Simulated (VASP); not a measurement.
# Yb3Be2 (Pm-3m) in VASP: single point with PBE

Aim: the single point of Yb3Be2 with PBE.

Everything below comes from runs of VASP 6.6.1. Logs are shortened: lines on timing, memory, paths and dates and some standing lists are left out, and cuts for length are marked.

### 1 The cell of the first run

The structure is cubic, space group Pm-3m (No. 221). The conventional cell has a = 4.713 Å, b = 4.713 Å, c = 4.713 Å, α = 90.00°, β = 90.00°, γ = 90.00°. Within 3.1 Å of Yb (site symmetry 4/mmm) lie 2 Be at 2.36 Å. Within 4.4 Å of Be (site symmetry m-3m) lie 12 Yb at 3.33 Å and 8 Be at 4.08 Å. Be (site symmetry m-3m) has 6 Yb at 2.36 Å within 3.1 Å.

### 2 Single point, PBE

Contents of INCAR:

```
SYSTEM = Yb3Be2
  ALGO = Normal
  EDIFF = 1E-6
  ENCUT = 520
  GGA = PE
  ISIF = 2
  ISMEAR = 0
  LASPH = .TRUE.
  LCHARG = .FALSE.
  LREAL = .FALSE.
  LWAVE = .FALSE.
  NBANDS = 46
  NELM = 100
  PREC = Accurate
  SIGMA = 0.1
```

Contents of KPOINTS:

```
k-points
0
G
  4 4 4
  0 0 0
```

Contents of POSCAR:

```
Yb3Be2
1.0
    4.7133356100      0.0000000000      0.0000000000
    0.0000000000      4.7133356100      0.0000000000
    0.0000000000      0.0000000000      4.7133356100
Yb Be
3 2
Direct
    0.0000000000      0.5000000000      0.5000000000
    0.5000000000      0.0000000000      0.5000000000
    0.5000000000      0.5000000000      0.0000000000
    0.0000000000      0.0000000000      0.0000000000
    0.5000000000      0.5000000000      0.5000000000
```

Potentials or basis: VASP PAW PBE potentials, release 64 (Yb, Be).

Started as:

```bash
$ cat potpaw_PBE.64/Yb/POTCAR potpaw_PBE.64/Be/POTCAR > POTCAR
$ mpirun -np 1 vasp_std > vasp.out
```

OUTCAR:

```text
SYSTEM = Yb3Be2
   EDIFF = 1E-6
   ENCUT = 520
   GGA = PE
   ISIF = 2
   ISMEAR = 0
   LASPH = .TRUE.
   LREAL = .FALSE.
   NELM = 100
   PREC = Accurate

 ion  position               nearest neighbor table
   1  0.000  0.500  0.500-   5 2.36   5 2.36   2 3.33   3 3.33   2 3.33   2 3.33   3 3.33   3 3.33
                             3 3.33   2 3.33
   2  0.500  0.000  0.500-   5 2.36   5 2.36   1 3.33   3 3.33   1 3.33   3 3.33   3 3.33   3 3.33
                             1 3.33   1 3.33
   3  0.500  0.500  0.000-   5 2.36   5 2.36   1 3.33   1 3.33   2 3.33   2 3.33   2 3.33   2 3.33
                             1 3.33   1 3.33
   4  0.000  0.000  0.000-
   5  0.500  0.500  0.500-   1 2.36   2 2.36   3 2.36   3 2.36   2 2.36   1 2.36

  LATTYP: Found a simple cubic cell.
 ALAT       =     4.7133356100

  Lattice vectors:

 A1 = (   4.7133356100,   0.0000000000,   0.0000000000)
 A2 = (   0.0000000000,   4.7133356100,   0.0000000000)
 A3 = (   0.0000000000,   0.0000000000,   4.7133356100)

Analysis of symmetry for initial positions (statically):
=====================================================================
 Subroutine PRICEL returns:
 Original cell was already a primitive cell.

 Routine SETGRP: Setting up the symmetry group for a
 simple cubic supercell.

 Subroutine GETGRP returns: Found 48 space group operations
 (whereof 48 operations were pure point group operations)
 out of a pool of 48 trial point group operations.

The static configuration has the point symmetry O_h .

Analysis of symmetry for dynamics (positions and initial velocities):
=====================================================================
 Subroutine PRICEL returns:
 Original cell was already a primitive cell.

 Routine SETGRP: Setting up the symmetry group for a
 simple cubic supercell.

 Subroutine GETGRP returns: Found 48 space group operations
 (whereof 48 operations were pure point group operations)
 out of a pool of 48 trial point group operations.

The dynamic configuration has the point symmetry O_h .

 Subroutine INISYM returns: Found 48 space group operations
 (whereof 48 operations are pure point group operations),
 and found     1 'primitive' translations

----------------------------------------------------------------------------------------

                                     Primitive cell

  volume of cell :     104.7093

  direct lattice vectors                    reciprocal lattice vectors
     4.713335610  0.000000000  0.000000000     0.212163971  0.000000000  0.000000000
     0.000000000  4.713335610  0.000000000     0.000000000  0.212163971  0.000000000
     0.000000000  0.000000000  4.713335610     0.000000000  0.000000000  0.212163971

  length of vectors
     4.713335610  4.713335610  4.713335610     0.212163971  0.212163971  0.212163971

  position of ions in fractional coordinates (direct lattice)
     0.000000000  0.500000000  0.500000000
     0.500000000  0.000000000  0.500000000
     0.500000000  0.500000000  0.000000000
     0.000000000  0.000000000  0.000000000
     0.500000000  0.500000000  0.500000000

  ion indices of the primitive-cell ions
   primitive index   ion index
                 1           1
                 2           2
                 3           3
                 4           4
                 5           5

----------------------------------------------------------------------------------------

 KPOINTS: k-points

Automatic generation of k-mesh.
 Grid dimensions read from file:
 generate k-points for:    4    4    4

 Generating k-lattice:

  Cartesian coordinates                     Fractional coordinates (reciprocal lattice)
     0.053040993  0.000000000  0.000000000     0.250000000  0.000000000  0.000000000
     0.000000000  0.053040993  0.000000000     0.000000000  0.250000000  0.000000000
     0.000000000  0.000000000  0.053040993     0.000000000  0.000000000  0.250000000

  Length of vectors
     0.053040993  0.053040993  0.053040993

  Shift w.r.t. Gamma in fractional coordinates (k-lattice)
     0.000000000  0.000000000  0.000000000

 Subroutine IBZKPT returns following result:
 ===========================================

 Found     10 irreducible k-points:

 Following reciprocal coordinates:
            Coordinates               Weight
  0.000000  0.000000  0.000000      1.000000
  0.250000  0.000000  0.000000      6.000000
  0.500000  0.000000  0.000000      3.000000
  0.250000  0.250000  0.000000     12.000000
  0.500000  0.250000  0.000000     12.000000
  0.500000  0.500000  0.000000      3.000000
  0.250000  0.250000  0.250000      8.000000
  0.500000  0.250000  0.250000     12.000000
  0.500000  0.500000  0.250000      6.000000
  0.500000  0.500000  0.500000      1.000000
   k-points           NKPTS =     10   k-points in BZ     NKDIM =     10   number of bands    NBANDS=     46
   number of dos      NEDOS =    301   number of ions     NIONS =      5
   total plane-waves  NPLWV =  46656
   dimension x,y,z NGX =    36 NGY =   36 NGZ =   36
   dimension x,y,z NGXF=    72 NGYF=   72 NGZF=   72
   ions per type =               3   2
   NGX,Y,Z   is equivalent  to a cutoff of  12.70, 12.70, 12.70 a.u.
   NGXF,Y,Z  is equivalent  to a cutoff of  25.40, 25.40, 25.40 a.u.
 SYSTEM =  Yb3Be2
   PREC   = accura    normal or accurate (medium, high low for compatibility)
   ISTART =      0    job   : 0-new  1-cont  2-samecut
   ICHARG =      2    charge: 1-file 2-atom 10-const
   ISPIN  =      1    spin polarized calculation?
   LNONCOLLINEAR =      F non collinear calculations
   LSORBIT =      F    spin-orbit coupling
   LASPH  =      T    aspherical Exc in radial PAW
   ENCUT  =  520.0 eV  38.22 Ry    6.18 a.u.   8.76  8.76  8.76*2*pi/ulx,y,z
   NELM   =    100;   NELMIN=  2; NELMDL= -5     # of ELM steps
   EDIFF  = 0.1E-05   stopping-criterion for ELM
   LREAL  =      F    real-space projection
   EDIFFG = 0.1E-04   stopping-criterion for IOM
   NSW    =      0    number of steps for IOM
   IBRION =     -1    ionic relax: 0-MD 1-quasi-New 2-CG
   NFREE  =      0    steps in history (QN), initial steepest desc. (CG)
   ISIF   =      2    stress and relaxation
   ISYM   =      2    0-nonsym 1-usesym 2-fastsym
   POTIM  = 0.5000    time-step for ionic-motion
   TEBEG  =    0.0;   TEEND  =   0.0 temperature during run
   PSTRESS=    0.0 pullay stress
   NELECT =      76.0000    total number of electrons
   NUPDOWN=      -1.0000    fix difference up-down
   EMIN   =  10.00;   EMAX   =-10.00  energy-range for DOS
   EFERMI =   0.00;   METHOD = LEGACY
   ISMEAR =     0;   SIGMA  =   0.10  broadening in eV -4-tet -1-fermi 0-gaus
   EFERMI_NEDOS =   21; number of points for ismear=-14 and -15
   IALGO  =     38    algorithm
   IMIX   =      4    mixing-type and parameters
     AMIX     =   0.40;   BMIX     =  1.00
     AMIX_MAG =   1.60;   BMIX_MAG =  1.00
  volume/ion in A,a.u.               =      20.94       141.32
  Fermi-wavevector in a.u.,A,eV,Ry     =   1.471243  2.780246 29.450561  2.164555
  Thomas-Fermi vector in A             =   2.586402
   LORBIT       =      0    0 simple, 1 ext, 2 COOP (PROOUT), +10 PAW based schemes
   GGA     = PE    functional components
   LHFCALC =     F    Hartree Fock is set to
   AEXX    =    0.0000 exact exchange contribution
   IVDW    =     0    specifies the selected vdW correction
   LEPSILON=     F    determine dielectric tensor
   LRPA    =     F    only Hartree local field effects (RPA)
 non-spin polarized calculation
 Gauss-broadening in eV      SIGMA  =   0.10
  energy-cutoff  :      520.00
  volume of cell :      104.71
 maximum number of plane-waves:      2872
 NGX is ok and might be reduce to    36
   NGX = 17   NGY = 17   NGZ = 17

 number of electron      75.9999962 magnetization

 Free energy of the ion-electron system (eV)
  ---------------------------------------------------
  ext. energy  EPLUGINS =         0.00000000
  ---------------------------------------------------
  free energy    TOTEN  =       -13.60657938 eV

  energy without entropy =      -13.53014118  energy(sigma->0) =      -13.56836028

 E-fermi :   2.5264     XC(G=0): -10.3580

 val. band max:        2.5240831947   @ k =   0.5000   0.2500   0.2500
 cond. band min:       2.5289318918   @ k =   0.5000   0.2500   0.0000
 fundamental gap:      0.0048486972
 Fermi energy:         2.5263605357

 k-point     1 :       0.0000    0.0000    0.0000
  band No.  band energies     occupation
      1     -49.0255      2.00000
      2     -48.9546      2.00000
      3     -48.9546      2.00000
      4     -21.7228      2.00000
      5     -21.7228      2.00000
      6     -21.7228      2.00000
[... 38 lines left out ...]
     45       6.4657      0.00000
     46       6.4657      0.00000

 k-point     2 :       0.2500    0.0000    0.0000
  band No.  band energies     occupation
      1     -49.0165      2.00000
      2     -48.9637      2.00000
      3     -48.9545      2.00000
      4     -21.6794      2.00000
      5     -21.6794      2.00000
      6     -21.6417      2.00000
[... 38 lines left out ...]
     45       6.5424      0.00000
     46       6.5454      0.00000

 k-point     3 :       0.5000    0.0000    0.0000
  band No.  band energies     occupation
      1     -49.0018      2.00000
      2     -48.9785      2.00000
      3     -48.9544      2.00000
      4     -21.6266      2.00000
      5     -21.6266      2.00000
      6     -21.5038      2.00000
[... 38 lines left out ...]
     45       6.1256      0.00000
     46       6.6369      0.00000

 k-point     4 :       0.2500    0.2500    0.0000
  band No.  band energies     occupation
      1     -49.0085      2.00000
      2     -48.9665      2.00000
      3     -48.9597      2.00000
      4     -21.7414      2.00000
      5     -21.6334      2.00000
      6     -21.4912      2.00000
[... 234 lines left out ...]
     45       5.8713      0.00000
     46       6.1826      0.00000

 k-point     9 :       0.5000    0.5000    0.2500
  band No.  band energies     occupation
      1     -48.9783      2.00000
      2     -48.9783      2.00000
      3     -48.9781      2.00000
      4     -21.9817      2.00000
      5     -21.4868      2.00000
      6     -21.4075      2.00000
[... 38 lines left out ...]
     45       5.6912      0.00000
     46       5.6912      0.00000

 k-point    10 :       0.5000    0.5000    0.5000
  band No.  band energies     occupation
      1     -48.9782      2.00000
      2     -48.9782      2.00000
      3     -48.9782      2.00000
      4     -22.0878      2.00000
      5     -21.4857      2.00000
      6     -21.4857      2.00000
[... 38 lines left out ...]
     45       5.6705      0.00000
     46       5.6705      0.00000

------------------------ aborting loop because EDIFF is reached ----------------------------------------

  FORCE on cell =-STRESS in cart. coord.  units (eV):
  Direction    XX          YY          ZZ          XY          YZ          ZX
  --------------------------------------------------------------------------------------
  -------------------------------------------------------------------------------------
  Total        8.3009319      8.3009319      8.3009319      0.0000000      0.0000000      0.0000000
  in kB      127.0142187    127.0142187    127.0142187      0.0000000      0.0000000      0.0000000
  external PRESSURE =     127.0142187 kB  Pullay stress =       0.0000000 kB

 VOLUME and BASIS-vectors are now :
 -----------------------------------------------------------------------------
  energy-cutoff  :      520.00
  volume of cell :      104.71
      direct lattice vectors                 reciprocal lattice vectors
     4.713335610  0.000000000  0.000000000     0.212163971  0.000000000  0.000000000
     0.000000000  4.713335610  0.000000000     0.000000000  0.212163971  0.000000000
     0.000000000  0.000000000  4.713335610     0.000000000  0.000000000  0.212163971

 POSITION                                       TOTAL-FORCE (eV/Angst)
 -----------------------------------------------------------------------------------
      0.00000      2.35667      2.35667         0.000000      0.000000      0.000000
      2.35667      0.00000      2.35667         0.000000      0.000000      0.000000
      2.35667      2.35667      0.00000         0.000000      0.000000      0.000000
      0.00000      0.00000      0.00000         0.000000      0.000000      0.000000
      2.35667      2.35667      2.35667         0.000000      0.000000      0.000000
 -----------------------------------------------------------------------------------
    total drift:                                0.000000      0.000000      0.000000

  FREE ENERGIE OF THE ION-ELECTRON SYSTEM (eV)
  ---------------------------------------------------
  free  energy   TOTEN  =       -13.6065793763 eV

  energy  without entropy=      -13.5301411837  energy(sigma->0) =      -13.56836028
```

Wall time 2 min (1 thread of Intel Xeon Platinum 8488C (Sapphire Rapids), shared host); peak memory 0.23 GiB.

What came out:

```yaml
Free_energy: -13.6066 eV
Pressure: 12.7 GPa
Band_gap_on_the_k_mesh: zero (band 38 reaches 2.80 eV, above the bottom of band 39 at 2.46 eV)
```

Caveat: spin-orbit coupling is left out, which moves the levels of the heavy elements; without U or exact exchange the f levels are misplaced, which can close gaps and shift moments and volumes.
